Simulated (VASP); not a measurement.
The system is Yb.

```
CELL_PARAMETERS angstrom
-2.15148 2.15148 2.15148
2.15148 -2.15148 2.15148
2.15148 2.15148 -2.15148
ATOMIC_POSITIONS crystal
Yb 0.00000 0.00000 0.00000
```

This isn't the form of Yb at room conditions, which is fcc.

* Program: VASP 6.6.1
* Task: relaxation of cell and atoms
* Functional: PBEsol
* Potentials or basis: VASP PAW PBE potentials, release 64 (Yb)
* Cutoff: 600 eV
* k mesh: 9 × 9 × 9
* Occupations: fermi-dirac, width 0.05 eV
* Spin: collinear spin, ferromagnetic start
* Starting moments: [1.0] μB

At the start: pressure -4.9 GPa; volume 39.84 Å³/atom.

**Question.** How do energy, volume and symmetry change on relaxing?

**Answer.** Over 33 steps the energy falls by 118.1 meV/atom and the volume is 31.65 Å³/atom (-20.6 %); space group Im-3m (No. 229, to 0.1 Å) before and after; moment 0.00 μB per cell.

The path:
```csv
step,energy change (eV),largest force (eV/Å),pressure (GPa),volume (Å³)
1,0.0000,0.0000,-4.86,39.84
2,-0.1101,0.0000,-1.62,33.26
3,-0.1179,0.0000,-0.57,30.94
4,-0.1123,0.0000,1.60,29.86
5,-0.1170,0.0000,-0.47,30.65
6,-0.1151,0.0000,1.36,30.25
7,-0.1164,0.0000,-33.31,30.48
8,-0.1076,0.0000,1.56,29.38
9,-0.1081,0.0000,2.02,29.43
10,-0.1087,0.0000,1.63,29.49
11,-0.1111,0.0000,2.12,29.72
12,-0.1141,0.0000,1.52,30.10
13,-0.1153,0.0000,0.82,30.29
14,-0.1158,0.0000,1.14,30.38
15,-0.1161,0.0000,2.09,30.43
16,-0.1162,0.0000,2.08,30.46
17,-0.1163,0.0000,1.43,30.47
18,-0.1163,0.0000,0.78,30.47
19,-0.1163,0.0000,0.76,30.48
20,-0.1163,0.0000,0.42,30.48
21,-0.1163,0.0000,0.60,30.48
22,-0.1163,0.0000,1.44,30.48
23,-0.1163,0.0000,2.31,30.48
24,-0.1163,0.0000,1.65,30.48
25,-0.1163,0.0000,0.76,30.48
26,-0.1164,0.0000,2.20,30.50
27,-0.1167,0.0000,2.23,30.56
28,-0.1171,0.0000,0.72,30.68
29,-0.1173,0.0000,3.54,30.74
30,-0.1177,0.0000,1.78,30.86
31,-0.1181,0.0000,1.28,31.09
32,-0.1182,0.0000,0.18,31.57
33,-0.1181,0.0000,-0.02,31.65
```

Final structure:
```yaml
crystal:
  lattice:
    - [-1.99265, 1.99265, 1.99265]
    - [1.99265, -1.99265, 1.99265]
    - [1.99265, 1.99265, -1.99265]
  atoms:
    - { symbol: Yb, position: [0.00000, 0.00000, 0.00000] }
```

Caveat: the volume moved by over 15 % at a fixed basis, so the end points are rough; the PAW data sets were made with another functional, which shifts forces and pressure a little.

The PBEsol cell relaxation behind this needed 77 min (wall time) on one MPI rank of Intel Xeon Platinum 8259CL (Skylake/Cascade Lake). The command was `mpirun -np 1 vasp_std > vasp.out`. The host was shared with other jobs.
